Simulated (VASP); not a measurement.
BiTe:

```
Bi Te
1.0
     0.00000    3.23500    3.23500
     3.23500    0.00000    3.23500
     3.23500    3.23500    0.00000
Bi Te
1 1
Cartesian
  0.0000 0.0000 0.0000
  3.2350 3.2350 3.2350
```

Base run:

| Property | Result |
| --- | --- |
| Program | VASP 6.6.1 |
| Functional | PBEsol |
| Potentials or basis | VASP PAW PBE potentials, release 64 (Bi_d, Te) |
| Cutoff | 500 eV |
| k mesh | 5 × 5 × 5 |
| Occupations | gaussian, width 0.01 eV |
| Spin | non-collinear spin, zero start, spin-orbit coupling |
| Starting moments | [[0.0, 0.0, 0.0], [0.0, 0.0, 0.0]] μB |

Its results: pressure 0.2 GPa; net moment 0.00 μB per cell.

**Question.** The run is repeated on the same cell with these changes: functional from PBEsol to BLYP; occupations from gaussian, width 0.01 eV to gaussian, width 0.1 eV. What comes out?

**Answer.** Pressure 6.4 GPa; net moment 0.00 μB per cell.

Caveats: the PAW data sets were made with another functional, which shifts forces and pressure a little; the cell stands under pressure (at least some runs).

Wall-clock times with 2 atoms in the input: PBEsol single point with spin-orbit coupling, 52 s on one MPI rank of Intel Xeon 8481C; BLYP single point with spin-orbit coupling, 2.1 min on one MPI rank of Intel Xeon (Emerald Rapids). This isn't a like-for-like benchmark. The hosts were shared, so the times are rough.
